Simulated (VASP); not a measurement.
# In2Ga3As3 in VASP: a series of runs

In2Ga3As3 is run at these levels: PBE; tasks: relaxation of cell and atoms, single point.

Everything below comes from runs of VASP 6.6.1. Logs are shortened: lines on timing, memory, paths and dates and some standing lists are left out, and cuts for length are marked.

**1. The cell of the first run**

Symmetry: P-4m2, No. 115, tetragonal system. Conventional cell: a = 4.080 Å, b = 4.080 Å, c = 10.600 Å, α = 90.00°, β = 90.00°, γ = 90.00°. Within 3.2 Å of In (site symmetry 2mm) lie 4 As at 2.43 Å. Within 3.2 Å of Ga (site symmetry 2mm) lie 2 As at 2.43 Å and 2 Ga at 2.43 Å. Ga (site symmetry -4m2) has 4 Ga at 2.43 Å within 3.2 Å. As (site symmetry 2mm) has 2 Ga at 2.43 Å and 2 In at 2.43 Å within 3.2 Å. As (site symmetry -4m2) has 4 In at 2.43 Å within 3.2 Å.

**2. Relaxation of cell and atoms, PBE**

INCAR

```
PREC = Accurate ; ENCUT = 600
EDIFF = 1E-6 ; ISMEAR = 0
SIGMA = 0.2 ; LREAL = F
LASPH = T ; NELM = 80
ALGO = Fast ; ISIF = 3
LWAVE = F ; LCHARG = F
GGA = PE ; IBRION = 2
NSW = 36 ; EDIFFG = -0.08
```

KPOINTS

```
regular mesh
0
Gamma
  4 4 2
```

POSCAR

```
In2Ga3As3
1.0
    4.0800000000      0.0000000000      0.0000000000
    0.0000000000      4.0800000000      0.0000000000
    0.0000000000      0.0000000000     10.6000000000
In Ga As
2 3 3
Direct
    0.5000000000      0.0000000000      0.8750000000
    0.0000000000      0.5000000000      0.1250000000
    0.0000000000      0.5000000000      0.6250000000
    0.5000000000      0.0000000000      0.3750000000
    0.0000000000      0.0000000000      0.5000000000
    0.5000000000      0.5000000000      0.7500000000
    0.5000000000      0.5000000000      0.2500000000
    0.0000000000      0.0000000000      0.0000000000
```

Potentials or basis: VASP PAW PBE potentials, release 64 (In_d, Ga_d, As).

Started as:

```console
cat potpaw_PBE.64/In_d/POTCAR potpaw_PBE.64/Ga_d/POTCAR potpaw_PBE.64/As/POTCAR > POTCAR
mpirun -np 1 vasp_std > vasp.out
```

OUTCAR:

```text
PREC = Accurate
   ENCUT = 600
   EDIFF = 1E-6
   ISMEAR = 0
   LREAL = F
   LASPH = T
   NELM = 80
   ISIF = 3
   GGA = PE
   IBRION = 2
   NSW = 36
   EDIFFG = -0.08

 ion  position               nearest neighbor table
   1  0.500  0.000  0.875-   6 2.43   8 2.43   6 2.43   8 2.43   2 3.92   2 3.92   2 3.92   2 3.92

   2  0.000  0.500  0.125-   7 2.43   8 2.43   8 2.43   7 2.43   1 3.92   1 3.92   1 3.92   1 3.92

   3  0.000  0.500  0.625-   5 2.43   6 2.43   5 2.43   6 2.43
   4  0.500  0.000  0.375-   5 2.43   7 2.43   7 2.43   5 2.43
   5  0.000  0.000  0.500-   3 2.43   4 2.43   3 2.43   4 2.43
   6  0.500  0.500  0.750-   1 2.43   3 2.43   1 2.43   3 2.43
   7  0.500  0.500  0.250-   2 2.43   4 2.43   4 2.43   2 2.43
   8  0.000  0.000  0.000-   1 2.43   2 2.43   2 2.43   1 2.43

  LATTYP: Found a simple tetragonal cell.
 ALAT       =     4.0800000000
 C/A-ratio  =     2.5980392157

  Lattice vectors:

 A1 = (   4.0800000000,   0.0000000000,   0.0000000000)
 A2 = (   0.0000000000,   4.0800000000,   0.0000000000)
 A3 = (   0.0000000000,   0.0000000000,  10.6000000000)

Analysis of symmetry for initial positions (statically):
=====================================================================
 Subroutine PRICEL returns:
 Original cell was already a primitive cell.

 Routine SETGRP: Setting up the symmetry group for a
 simple tetragonal supercell.

 Subroutine GETGRP returns: Found  8 space group operations
 (whereof  8 operations were pure point group operations)
 out of a pool of 16 trial point group operations.

The static configuration has the point symmetry D_2d.

Analysis of symmetry for dynamics (positions and initial velocities):
=====================================================================
 Subroutine PRICEL returns:
 Original cell was already a primitive cell.

 Routine SETGRP: Setting up the symmetry group for a
 simple tetragonal supercell.

 Subroutine GETGRP returns: Found  8 space group operations
 (whereof  8 operations were pure point group operations)
 out of a pool of 16 trial point group operations.

The dynamic configuration has the point symmetry D_2d.

 Subroutine INISYM returns: Found  8 space group operations
 (whereof  8 operations are pure point group operations),
 and found     1 'primitive' translations

----------------------------------------------------------------------------------------

                                     Primitive cell

  volume of cell :     176.4518

  direct lattice vectors                    reciprocal lattice vectors
     4.080000000  0.000000000  0.000000000     0.245098039  0.000000000  0.000000000
     0.000000000  4.080000000  0.000000000     0.000000000  0.245098039  0.000000000
     0.000000000  0.000000000 10.600000000     0.000000000  0.000000000  0.094339623

  length of vectors
     4.080000000  4.080000000 10.600000000     0.245098039  0.245098039  0.094339623

  position of ions in fractional coordinates (direct lattice)
     0.500000000  0.000000000  0.875000000
     0.000000000  0.500000000  0.125000000
     0.000000000  0.500000000  0.625000000
     0.500000000  0.000000000  0.375000000
     0.000000000  0.000000000  0.500000000
     0.500000000  0.500000000  0.750000000
     0.500000000  0.500000000  0.250000000
     0.000000000  0.000000000  0.000000000

  ion indices of the primitive-cell ions
   primitive index   ion index
                 1           1
                 2           2
                 3           3
                 4           4
                 5           5
                 6           6
                 7           7
                 8           8

----------------------------------------------------------------------------------------

 KPOINTS: regular mesh

Automatic generation of k-mesh.
 Grid dimensions read from file:
 generate k-points for:    4    4    2

 Generating k-lattice:

  Cartesian coordinates                     Fractional coordinates (reciprocal lattice)
     0.061274510  0.000000000  0.000000000     0.250000000  0.000000000  0.000000000
     0.000000000  0.061274510  0.000000000     0.000000000  0.250000000  0.000000000
     0.000000000  0.000000000  0.047169811     0.000000000  0.000000000  0.500000000

  Length of vectors
     0.061274510  0.061274510  0.047169811

  Shift w.r.t. Gamma in fractional coordinates (k-lattice)
     0.000000000  0.000000000  0.000000000

 Subroutine IBZKPT returns following result:
 ===========================================

 Found     12 irreducible k-points:

 Following reciprocal coordinates:
            Coordinates               Weight
  0.000000  0.000000  0.000000      1.000000
  0.250000  0.000000  0.000000      4.000000
  0.500000  0.000000  0.000000      2.000000
  0.250000  0.250000  0.000000      4.000000
  0.500000  0.250000  0.000000      4.000000
  0.500000  0.500000  0.000000      1.000000
  0.000000  0.000000  0.500000      1.000000
  0.250000  0.000000  0.500000      4.000000
  0.500000  0.000000  0.500000      2.000000
  0.250000  0.250000  0.500000      4.000000
  0.500000  0.250000  0.500000      4.000000
  0.500000  0.500000  0.500000      1.000000
   k-points           NKPTS =     12   k-points in BZ     NKDIM =     12   number of bands    NBANDS=     48
   number of dos      NEDOS =    301   number of ions     NIONS =      8
   total plane-waves  NPLWV = 116640
   dimension x,y,z NGX =    36 NGY =   36 NGZ =   90
   dimension x,y,z NGXF=    72 NGYF=   72 NGZF=  180
   ions per type =               2   3   3
   NGX,Y,Z   is equivalent  to a cutoff of  14.67, 14.67, 14.12 a.u.
   NGXF,Y,Z  is equivalent  to a cutoff of  29.34, 29.34, 28.23 a.u.
 SYSTEM =  unknown system
   PREC   = accura    normal or accurate (medium, high low for compatibility)
   ISTART =      0    job   : 0-new  1-cont  2-samecut
   ICHARG =      2    charge: 1-file 2-atom 10-const
   ISPIN  =      1    spin polarized calculation?
   LNONCOLLINEAR =      F non collinear calculations
   LSORBIT =      F    spin-orbit coupling
   LASPH  =      T    aspherical Exc in radial PAW
   ENCUT  =  600.0 eV  44.10 Ry    6.64 a.u.   8.15  8.15 21.17*2*pi/ulx,y,z
   NELM   =     80;   NELMIN=  2; NELMDL= -5     # of ELM steps
   EDIFF  = 0.1E-05   stopping-criterion for ELM
   LREAL  =      F    real-space projection
   EDIFFG = -.8E-01   stopping-criterion for IOM
   NSW    =     36    number of steps for IOM
   IBRION =      2    ionic relax: 0-MD 1-quasi-New 2-CG
   NFREE  =      1    steps in history (QN), initial steepest desc. (CG)
   ISIF   =      3    stress and relaxation
   ISYM   =      2    0-nonsym 1-usesym 2-fastsym
   POTIM  = 0.5000    time-step for ionic-motion
   TEBEG  =    0.0;   TEEND  =   0.0 temperature during run
   PSTRESS=    0.0 pullay stress
   NELECT =      80.0000    total number of electrons
   NUPDOWN=      -1.0000    fix difference up-down
   EMIN   =  10.00;   EMAX   =-10.00  energy-range for DOS
   EFERMI =   0.00;   METHOD = LEGACY
   ISMEAR =     0;   SIGMA  =   0.20  broadening in eV -4-tet -1-fermi 0-gaus
   EFERMI_NEDOS =   21; number of points for ismear=-14 and -15
   IALGO  =     68    algorithm
   IMIX   =      4    mixing-type and parameters
     AMIX     =   0.40;   BMIX     =  1.00
     AMIX_MAG =   1.60;   BMIX_MAG =  1.00
  volume/ion in A,a.u.               =      22.06       148.84
  Fermi-wavevector in a.u.,A,eV,Ry     =   1.257659  2.376630 21.520405  1.581705
  Thomas-Fermi vector in A             =   2.391307
   LORBIT       =      0    0 simple, 1 ext, 2 COOP (PROOUT), +10 PAW based schemes
   GGA     = PE    functional components
   LHFCALC =     F    Hartree Fock is set to
   AEXX    =    0.0000 exact exchange contribution
   IVDW    =     0    specifies the selected vdW correction
   LEPSILON=     F    determine dielectric tensor
   LRPA    =     F    only Hartree local field effects (RPA)
 conjugate gradient relaxation of ions
 non-spin polarized calculation
 RMM-DIIS sequential band-by-band and
 Gauss-broadening in eV      SIGMA  =   0.20
  energy-cutoff  :      600.00
  volume of cell :      176.45
 maximum number of plane-waves:      5944
 NGX is ok and might be reduce to    36

--------------------------------------- Ionic step        1  -------------------------------------------

 number of electron      80.0000007 magnetization

 Free energy of the ion-electron system (eV)
  ---------------------------------------------------
  ext. energy  EPLUGINS =         0.00000000
  ---------------------------------------------------
  free energy    TOTEN  =       -26.40739437 eV

  energy without entropy =      -26.36483167  energy(sigma->0) =      -26.38611302

 E-fermi :   5.3168     XC(G=0):  -9.9859

 val. band max:        5.2440105214   @ k =   0.2500   0.2500   0.5000
 cond. band min:       5.4678134494   @ k =   0.2500   0.2500   0.0000
 fundamental gap:      0.2238029279
 Fermi energy:         5.3168029609

 k-point     1 :       0.0000    0.0000    0.0000
  band No.  band energies     occupation
      1      -9.9150      2.00000
      2      -9.7131      2.00000
      3      -9.5592      2.00000
      4      -9.5592      2.00000
      5      -9.4679      2.00000
      6      -9.4679      2.00000
[... 720 lines left out ...]
  FREE ENERGIE OF THE ION-ELECTRON SYSTEM (eV)
  ---------------------------------------------------
  free  energy   TOTEN  =       -28.4553031966 eV

  energy  without entropy=      -28.4040348472  energy(sigma->0) =      -28.42966902

[... ionic steps 4 to 14 ...]

--------------------------------------- Ionic step       15  -------------------------------------------

 number of electron      80.0000039 magnetization

------------------------ aborting loop because EDIFF is reached ----------------------------------------

  FORCE on cell =-STRESS in cart. coord.  units (eV):
  Direction    XX          YY          ZZ          XY          YZ          ZX
  --------------------------------------------------------------------------------------
  -------------------------------------------------------------------------------------
  Total        0.0320621      0.0320621     -0.2808518      0.0000000     -0.0000000      0.0000000
  in kB        0.2353818      0.2353818     -2.0618557      0.0000000     -0.0000000      0.0000000
  external PRESSURE =      -0.5303640 kB  Pullay stress =       0.0000000 kB
[... 69 lines left out ...]
  energy  without entropy=      -28.5933673043  energy(sigma->0) =      -28.61702480

--------------------------------------- Ionic step       17  -------------------------------------------

 number of electron      80.0000020 magnetization

 Free energy of the ion-electron system (eV)
  ---------------------------------------------------
  ext. energy  EPLUGINS =         0.00000000
  ---------------------------------------------------
  free energy    TOTEN  =       -28.64251567 eV

  energy without entropy =      -28.59699337  energy(sigma->0) =      -28.61975452

 E-fermi :   3.2871     XC(G=0):  -9.0156

 val. band max:        3.2225250148   @ k =   0.2500   0.0000   0.5000
 cond. band min:       3.3361874378   @ k =   0.5000   0.0000   0.0000
 fundamental gap:      0.1136624231
 Fermi energy:         3.2870864787

 k-point     1 :       0.0000    0.0000    0.0000
  band No.  band energies     occupation
      1     -11.2258      2.00000
      2     -11.2258      2.00000
      3     -11.1998      2.00000
      4     -11.1842      2.00000
      5     -11.1256      2.00000
      6     -11.0916      2.00000
[... 636 lines left out ...]
  FREE ENERGIE OF THE ION-ELECTRON SYSTEM (eV)
  ---------------------------------------------------
  free  energy   TOTEN  =       -28.6425156690 eV

  energy  without entropy=      -28.5969933731  energy(sigma->0) =      -28.61975452

 reached required accuracy - stopping structural energy minimisation
```

Run time: 23 min. Hardware: 1 thread of Intel Xeon 6975P-C (Granite Rapids), shared host; peak memory 0.43 GiB.

Results:

```
Free energy                           : -28.6425 eV
Relaxed volume                        : 27.28 Å³/atom
Relaxed cell                          : a = 4.239 Å, b = 4.239 Å, c = 12.144 Å, α = 90.00°, β = 90.00°, γ = 90.00°
Space group after relaxing (to 0.1 Å) : P-4m2 (No. 115)
Energy gained by relaxing             : 279.4 meV/atom
Ionic steps                           : 17
Pressure after relaxing               : 0.0 GPa
Largest force after relaxing          : 0.062 eV/Å
Band gap on the k mesh                : zero (bands 40 and 41 overlap by 2.23 eV)
```

Forces in eV/Å, atoms in the order of the input:
```
In   0.000  0.000 -0.062
In   0.000  0.000  0.062
Ga   0.000  0.000 -0.009
Ga   0.000  0.000  0.009
Ga   0.000  0.000  0.000
As   0.000  0.000 -0.025
As   0.000  0.000  0.025
As   0.000  0.000  0.000
```

Stress tensor (GPa, compression positive):
```
 0.04  0.00  0.00
 0.00  0.04  0.00
 0.00  0.00 -0.10
```

Step by step:
| step | energy change (eV) | largest force (eV/Å) | pressure (GPa) | volume (Å³) |
| --- | --- | --- | --- | --- |
| 1 | 0.0000 | 1.7877 | 17.31 | 176.45 |
| 2 | -1.7696 | 0.2065 | -3.56 | 244.54 |
| 3 | -2.0479 | 0.4653 | -0.15 | 220.80 |
| 4 | -2.0478 | 0.4500 | -0.32 | 221.75 |
| 5 | -2.1154 | 0.3264 | -0.36 | 221.36 |
| 6 | -2.2051 | 0.2008 | -0.22 | 220.27 |
| 7 | -2.0882 | 0.6755 | 0.78 | 217.20 |
| 8 | -2.2149 | 0.2840 | -0.34 | 219.76 |
| 9 | -2.2260 | 0.1472 | 0.38 | 216.89 |
| 10 | -2.2261 | 0.1605 | 0.27 | 217.07 |
| 11 | -2.2260 | 0.1486 | 0.43 | 216.95 |
| 12 | -2.2301 | 0.1645 | -0.47 | 218.81 |
| 13 | -2.2305 | 0.1351 | -0.18 | 218.29 |
| 14 | -2.2304 | 0.1246 | 0.23 | 218.11 |
| 15 | -2.2305 | 0.1317 | -0.05 | 218.24 |
| 16 | -2.2333 | 0.0826 | 0.02 | 218.24 |
| 17 | -2.2351 | 0.0620 | -0.01 | 218.24 |

Final structure:
```
CELL_PARAMETERS angstrom
4.23918 0.00000 0.00000
0.00000 4.23918 0.00000
0.00000 0.00000 12.14428
ATOMIC_POSITIONS crystal
In 0.50000 0.00000 0.86964
In 0.00000 0.50000 0.13036
Ga 0.00000 0.50000 0.62106
Ga 0.50000 0.00000 0.37894
Ga 0.00000 0.00000 0.50000
As 0.50000 0.50000 0.73473
As 0.50000 0.50000 0.26527
As 0.00000 0.00000 0.00000
```

Caveat: the k points lie up to 0.37 Å⁻¹ apart in the final cell, too coarse for converged energies and pressures of a metal; the volume moved by over 15 % at a fixed basis, so the end points are rough; spin-orbit coupling is left out, which moves the levels of the heavy elements; the relaxation stopped at a loose force limit of 0.08 eV/Å, so its end isn't a converged minimum.

[end of part 1 of 2]

The gap in the log of VASP goes by the Fermi energy; the results here count the filled bands.